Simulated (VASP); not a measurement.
# TiCo2: single point with PBE

The system is TiCo2.

```
CELL_PARAMETERS angstrom
3.93493 0.00000 0.00000
-1.96746 3.40775 0.00000
0.00000 0.00000 2.80152
ATOMIC_POSITIONS crystal
Ti 0.00000 0.00000 0.00000
Co 0.33333 0.66667 0.50000
Co 0.66667 0.33333 0.50000
```

- Program: VASP 6.6.1
- Task: single point
- Functional: PBE
- Potentials or basis: VASP PAW PBE potentials, release 64 (Ti_sv, Co)
- Cutoff: 520 eV
- k mesh: 12 × 12 × 16
- Occupations: gaussian, width 0.1 eV
- Spin: no spin polarisation

```yaml
Pressure: -0.6 GPa
Band_gap_on_the_k_mesh: zero (band 15 reaches 10.24 eV, above the bottom of band 16 at 9.52 eV)
```

Stress tensor (GPa, compression positive):
```
-0.81  0.00  0.00
 0.00 -0.81  0.00
 0.00  0.00 -0.27
```

Levels at points of the mesh, in eV from the Fermi level:
```
           k point  band 11  band 12  band 13  band 14  band 15  band 16  band 17  band 18  band 19  band 20
(0.00, 0.00, 0.00)    -1.46    -1.41    -1.41    -0.63    -0.63    -0.11    -0.11     0.17     2.59     2.59
(0.50, 0.00, 0.00)    -1.93    -1.29    -1.05    -0.75    -0.08     0.30     0.33     1.51     1.99     2.08
(0.00, 0.00, 0.50)    -1.84    -1.84    -0.85    -0.85     0.40     1.02     1.93     1.93     2.47     2.47
(0.50, 0.00, 0.50)    -1.02    -1.00    -0.71    -0.35    -0.16     0.24     0.37     1.51     1.80     2.29
```

Run time: 5.3 min on 1 thread of Intel(R) Xeon(R) Platinum 8259CL CPU @ 2.50GHz (Skylake/Cascade Lake), with other jobs on the host, peak memory 0.26 GiB.

Spin polarisation is off, so any magnetic state and its effect on volume and gap are missing.
